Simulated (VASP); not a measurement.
# CsI (Fm-3m) in VASP: a series of runs

CsI is run at these levels: PBE; tasks: single point.

All numbers are computed with VASP 6.6.1; they aren't measurements. Logs are shortened: lines on timing, memory, paths and dates and some standing lists are left out, and cuts for length are marked.

## 1. The cell of the first run

Symmetry: Fm-3m, No. 225, cubic system. The conventional cell has a = 8.009 Å, b = 8.009 Å, c = 8.009 Å, α = 90.00°, β = 90.00°, γ = 90.00°. Within 5.3 Å of Cs (site symmetry m-3m) lie 6 I at 4.00 Å. I (site symmetry m-3m) has 6 Cs at 4.00 Å within 5.3 Å.

## 2. Single point, PBE (64.21 Å³/atom)

Input file INCAR:

```
SYSTEM = CsI
  ALGO = Normal
  EDIFF = 1E-6
  ENCUT = 500
  GGA = PE
  GGA_COMPAT = .FALSE.
  ISIF = 2
  ISMEAR = 0
  LASPH = .TRUE.
  LCHARG = .FALSE.
  LREAL = .FALSE.
  LWAVE = .FALSE.
  NBANDS = 15
  NELM = 120
  PREC = Accurate
  SIGMA = 0.02
```

Input file KPOINTS:

```
k-points
0
G
  6 6 6
  0 0 0
```

Input file POSCAR:

```
CsI
1.0
    0.0000000000      4.0043647969      4.0043647969
    4.0043647969      0.0000000000      4.0043647969
    4.0043647969      4.0043647969      0.0000000000
Cs I
1 1
Direct
    0.0000000000      0.0000000000      0.0000000000
    0.5000000000      0.5000000000      0.5000000000
```

Potentials or basis: VASP PAW PBE potentials, release 64 (Cs_sv, I).

Started as:

```bash
$ cat potpaw_PBE.64/Cs_sv/POTCAR potpaw_PBE.64/I/POTCAR > POTCAR
$ mpirun -np 1 vasp_std > vasp.out
```

OUTCAR:

```text
SYSTEM = CsI
   EDIFF = 1E-6
   ENCUT = 500
   GGA = PE
   ISIF = 2
   ISMEAR = 0
   LASPH = .TRUE.
   LREAL = .FALSE.
   NELM = 120
   PREC = Accurate

 ion  position               nearest neighbor table
   1  0.000  0.000  0.000-
   2  0.500  0.500  0.500-

  LATTYP: Found a face centered cubic cell.
 ALAT       =     8.0087295938

  Lattice vectors:

 A1 = (   0.0000000000,   4.0043647969,   4.0043647969)
 A2 = (   4.0043647969,   0.0000000000,   4.0043647969)
 A3 = (   4.0043647969,   4.0043647969,   0.0000000000)

Analysis of symmetry for initial positions (statically):
=====================================================================
 Subroutine PRICEL returns:
 Original cell was already a primitive cell.

 Routine SETGRP: Setting up the symmetry group for a
 face centered cubic supercell.

 Subroutine GETGRP returns: Found 48 space group operations
 (whereof 48 operations were pure point group operations)
 out of a pool of 48 trial point group operations.

The static configuration has the point symmetry O_h .

Analysis of symmetry for dynamics (positions and initial velocities):
=====================================================================
 Subroutine PRICEL returns:
 Original cell was already a primitive cell.

 Routine SETGRP: Setting up the symmetry group for a
 face centered cubic supercell.

 Subroutine GETGRP returns: Found 48 space group operations
 (whereof 48 operations were pure point group operations)
 out of a pool of 48 trial point group operations.

The dynamic configuration has the point symmetry O_h .

 Subroutine INISYM returns: Found 48 space group operations
 (whereof 48 operations are pure point group operations),
 and found     1 'primitive' translations

----------------------------------------------------------------------------------------

                                     Primitive cell

  volume of cell :     128.4195

  direct lattice vectors                    reciprocal lattice vectors
     0.000000000  4.004364797  4.004364797    -0.124863749  0.124863749  0.124863749
     4.004364797  0.000000000  4.004364797     0.124863749 -0.124863749  0.124863749
     4.004364797  4.004364797  0.000000000     0.124863749  0.124863749 -0.124863749

  length of vectors
     5.663027004  5.663027004  5.663027004     0.216270357  0.216270357  0.216270357

  position of ions in fractional coordinates (direct lattice)
     0.000000000  0.000000000  0.000000000
     0.500000000  0.500000000  0.500000000

  ion indices of the primitive-cell ions
   primitive index   ion index
                 1           1
                 2           2

----------------------------------------------------------------------------------------

 KPOINTS: k-points

Automatic generation of k-mesh.
 Grid dimensions read from file:
 generate k-points for:    6    6    6

 Generating k-lattice:

  Cartesian coordinates                     Fractional coordinates (reciprocal lattice)
    -0.020810625  0.020810625  0.020810625     0.166666667  0.000000000  0.000000000
     0.020810625 -0.020810625  0.020810625     0.000000000  0.166666667  0.000000000
     0.020810625  0.020810625 -0.020810625     0.000000000  0.000000000  0.166666667

  Length of vectors
     0.036045059  0.036045059  0.036045059

  Shift w.r.t. Gamma in fractional coordinates (k-lattice)
     0.000000000  0.000000000  0.000000000

 Subroutine IBZKPT returns following result:
 ===========================================

 Found     16 irreducible k-points:

 Following reciprocal coordinates:
            Coordinates               Weight
  0.000000  0.000000  0.000000      1.000000
  0.166667  0.000000  0.000000      8.000000
  0.333333  0.000000  0.000000      8.000000
  0.500000  0.000000  0.000000      4.000000
  0.166667  0.166667  0.000000      6.000000
  0.333333  0.166667  0.000000     24.000000
[... 8 lines left out ...]
 -0.333333  0.333333  0.166667     24.000000
 -0.333333  0.500000  0.166667     12.000000
   k-points           NKPTS =     16   k-points in BZ     NKDIM =     16   number of bands    NBANDS=     15
   number of dos      NEDOS =    301   number of ions     NIONS =      2
   total plane-waves  NPLWV =  74088
   dimension x,y,z NGX =    42 NGY =   42 NGZ =   42
   dimension x,y,z NGXF=    84 NGYF=   84 NGZF=   84
   ions per type =               1   1
   NGX,Y,Z   is equivalent  to a cutoff of  12.33, 12.33, 12.33 a.u.
   NGXF,Y,Z  is equivalent  to a cutoff of  24.66, 24.66, 24.66 a.u.
 SYSTEM =  CsI
   PREC   = accura    normal or accurate (medium, high low for compatibility)
   ISTART =      0    job   : 0-new  1-cont  2-samecut
   ICHARG =      2    charge: 1-file 2-atom 10-const
   ISPIN  =      1    spin polarized calculation?
   LNONCOLLINEAR =      F non collinear calculations
   LSORBIT =      F    spin-orbit coupling
   LASPH  =      T    aspherical Exc in radial PAW
   ENCUT  =  500.0 eV  36.75 Ry    6.06 a.u.  10.33 10.33 10.33*2*pi/ulx,y,z
   NELM   =    120;   NELMIN=  2; NELMDL= -5     # of ELM steps
   EDIFF  = 0.1E-05   stopping-criterion for ELM
   LREAL  =      F    real-space projection
   EDIFFG = 0.1E-04   stopping-criterion for IOM
   NSW    =      0    number of steps for IOM
   IBRION =     -1    ionic relax: 0-MD 1-quasi-New 2-CG
   NFREE  =      0    steps in history (QN), initial steepest desc. (CG)
   ISIF   =      2    stress and relaxation
   ISYM   =      2    0-nonsym 1-usesym 2-fastsym
   POTIM  = 0.5000    time-step for ionic-motion
   TEBEG  =    0.0;   TEEND  =   0.0 temperature during run
   PSTRESS=    0.0 pullay stress
   NELECT =      16.0000    total number of electrons
   NUPDOWN=      -1.0000    fix difference up-down
   EMIN   =  10.00;   EMAX   =-10.00  energy-range for DOS
   EFERMI =   0.00;   METHOD = LEGACY
   ISMEAR =     0;   SIGMA  =   0.02  broadening in eV -4-tet -1-fermi 0-gaus
   EFERMI_NEDOS =   21; number of points for ismear=-14 and -15
   IALGO  =     38    algorithm
   IMIX   =      4    mixing-type and parameters
     AMIX     =   0.40;   BMIX     =  1.00
     AMIX_MAG =   1.60;   BMIX_MAG =  1.00
  volume/ion in A,a.u.               =      64.21       433.31
  Fermi-wavevector in a.u.,A,eV,Ry     =   0.817657  1.545148  9.096353  0.668563
  Thomas-Fermi vector in A             =   1.928144
   LORBIT       =      0    0 simple, 1 ext, 2 COOP (PROOUT), +10 PAW based schemes
   GGA     = PE    functional components
   LHFCALC =     F    Hartree Fock is set to
   AEXX    =    0.0000 exact exchange contribution
   IVDW    =     0    specifies the selected vdW correction
   LEPSILON=     F    determine dielectric tensor
   LRPA    =     F    only Hartree local field effects (RPA)
 non-spin polarized calculation
 Gauss-broadening in eV      SIGMA  =   0.02
  energy-cutoff  :      500.00
  volume of cell :      128.42
 maximum number of plane-waves:      3287
 NGX is ok and might be reduce to    42
   NGX = 21   NGY = 21   NGZ = 21

 number of electron      16.0000001 magnetization

 Free energy of the ion-electron system (eV)
  ---------------------------------------------------
  ext. energy  EPLUGINS =         0.00000000
  ---------------------------------------------------
  free energy    TOTEN  =        -5.49868638 eV

  energy without entropy =       -5.49868638  energy(sigma->0) =       -5.49868638

 E-fermi :  -0.9789     XC(G=0):  -6.4435

 val. band max:       -1.0620502762   @ k =   0.0000   0.0000   0.0000
 cond. band min:       2.6831817090   @ k =   0.0000   0.0000   0.0000
 fundamental gap:      3.7452319852
 Fermi energy:        -0.9789484510

 k-point     1 :       0.0000    0.0000    0.0000
  band No.  band energies     occupation
      1     -21.1802      2.00000
      2     -11.1924      2.00000
      3      -7.9673      2.00000
      4      -7.9673      2.00000
      5      -7.9673      2.00000
      6      -1.0621      2.00000
      7      -1.0621      2.00000
      8      -1.0621      2.00000
      9       2.6832      0.00000
     10       4.5938      0.00000
     11       4.5938      0.00000
     12       4.5938      0.00000
     13       5.1002      0.00000
     14       5.1002      0.00000
     15       7.6603      0.00000

 k-point     2 :       0.1667    0.0000    0.0000
  band No.  band energies     occupation
      1     -21.1790      2.00000
      2     -11.1987      2.00000
      3      -7.9683      2.00000
      4      -7.9683      2.00000
      5      -7.9610      2.00000
      6      -1.2627      2.00000
      7      -1.1336      2.00000
      8      -1.1336      2.00000
      9       3.1640      0.00000
     10       4.5589      0.00000
     11       4.8298      0.00000
     12       4.8298      0.00000
     13       5.4243      0.00000
     14       5.4243      0.00000
     15       8.3140      0.00000

 k-point     3 :       0.3333    0.0000    0.0000
  band No.  band energies     occupation
      1     -21.1767      2.00000
      2     -11.2112      2.00000
      3      -7.9701      2.00000
      4      -7.9701      2.00000
      5      -7.9486      2.00000
      6      -1.5905      2.00000
      7      -1.2673      2.00000
      8      -1.2673      2.00000
      9       4.1578      0.00000
     10       4.7523      0.00000
     11       5.4834      0.00000
     12       5.4834      0.00000
     13       6.2544      0.00000
     14       6.2544      0.00000
     15       7.8119      0.00000

 k-point     4 :       0.5000    0.0000    0.0000
  band No.  band energies     occupation
      1     -21.1755      2.00000
      2     -11.2174      2.00000
      3      -7.9711      2.00000
      4      -7.9711      2.00000
      5      -7.9425      2.00000
      6      -1.7304      2.00000
      7      -1.3300      2.00000
      8      -1.3300      2.00000
      9       4.6521      0.00000
     10       5.0839      0.00000
     11       6.1066      0.00000
     12       6.1066      0.00000
     13       6.9899      0.00000
     14       6.9899      0.00000
     15       7.2841      0.00000
[... 163 lines left out ...]
 k-point    14 :       0.5000    0.3333    0.1667
  band No.  band energies     occupation
      1     -21.1752      2.00000
      2     -11.1938      2.00000
      3      -8.0173      2.00000
      4      -8.0020      2.00000
      5      -7.9649      2.00000
      6      -1.5219      2.00000
      7      -1.2929      2.00000
      8      -1.2033      2.00000
      9       4.1803      0.00000
     10       4.5070      0.00000
     11       5.7539      0.00000
     12       6.1573      0.00000
     13       6.3082      0.00000
     14       6.5798      0.00000
     15       7.2001      0.00000

 k-point    15 :      -0.3333    0.3333    0.1667
  band No.  band energies     occupation
      1     -21.1744      2.00000
      2     -11.1905      2.00000
      3      -8.0287      2.00000
      4      -8.0242      2.00000
      5      -7.9575      2.00000
      6      -1.4974      2.00000
      7      -1.2897      2.00000
      8      -1.2896      2.00000
      9       4.6131      0.00000
     10       4.7212      0.00000
     11       5.6303      0.00000
     12       5.6646      0.00000
     13       6.6245      0.00000
     14       7.2142      0.00000
     15       7.3616      0.00000

 k-point    16 :      -0.3333    0.5000    0.1667
  band No.  band energies     occupation
      1     -21.1741      2.00000
      2     -11.1777      2.00000
      3      -8.0644      2.00000
      4      -8.0304      2.00000
      5      -7.9712      2.00000
      6      -1.3549      2.00000
      7      -1.3184      2.00000
      8      -1.2245      2.00000
      9       4.0100      0.00000
     10       5.1142      0.00000
     11       5.3104      0.00000
     12       5.7394      0.00000
     13       6.4748      0.00000
     14       7.0134      0.00000
     15       7.7316      0.00000

------------------------ aborting loop because EDIFF is reached ----------------------------------------

  FORCE on cell =-STRESS in cart. coord.  units (eV):
  Direction    XX          YY          ZZ          XY          YZ          ZX
  --------------------------------------------------------------------------------------
  -------------------------------------------------------------------------------------
  Total       -0.3198937     -0.3198937     -0.3198937      0.0000000      0.0000000     -0.0000000
  in kB       -3.9910330     -3.9910330     -3.9910330      0.0000000      0.0000000     -0.0000000
  external PRESSURE =      -3.9910330 kB  Pullay stress =       0.0000000 kB

 VOLUME and BASIS-vectors are now :
 -----------------------------------------------------------------------------
  energy-cutoff  :      500.00
  volume of cell :      128.42
      direct lattice vectors                 reciprocal lattice vectors
     0.000000000  4.004364797  4.004364797    -0.124863749  0.124863749  0.124863749
     4.004364797  0.000000000  4.004364797     0.124863749 -0.124863749  0.124863749
     4.004364797  4.004364797  0.000000000     0.124863749  0.124863749 -0.124863749

 POSITION                                       TOTAL-FORCE (eV/Angst)
 -----------------------------------------------------------------------------------
      0.00000      0.00000      0.00000         0.000000      0.000000      0.000000
      4.00436      4.00436      4.00436        -0.000000     -0.000000     -0.000000
 -----------------------------------------------------------------------------------
    total drift:                               -0.000000     -0.000000     -0.000000

  FREE ENERGIE OF THE ION-ELECTRON SYSTEM (eV)
  ---------------------------------------------------
  free  energy   TOTEN  =        -5.4986863835 eV

  energy  without entropy=       -5.4986863835  energy(sigma->0) =       -5.49868638
```

It took 29 s on 1 thread of Intel Xeon Platinum 8259CL at 2.50GHz (Skylake/Cascade Lake), shared host; peak memory 0.26 GiB.

Results:

| Quantity | Value |
| --- | --- |
| Free energy | -5.4987 eV |
| Pressure | -0.4 GPa |
| Band gap on the k mesh | 3.75 eV |

Levels at points of the mesh, in eV from the valence-band top:
```csv
k point,band 4,band 5,band 6,band 7,band 8,band 9,band 10,band 11,band 12,band 13
"(0.00, 0.00, 0.00)",-6.91,-6.91,0.00,0.00,0.00,3.75,5.66,5.66,5.66,6.16
"(0.50, 0.00, 0.00)",-6.91,-6.88,-0.67,-0.27,-0.27,5.71,6.15,7.17,7.17,8.05
"(0.50, 0.50, 0.00)",-6.95,-6.95,-0.29,-0.10,-0.10,4.55,5.64,6.86,7.10,7.57
```

Caveat: spin-orbit coupling is left out, which moves the levels of the heavy elements. A k mesh can miss the band edges.

[end of part 1 of 2]
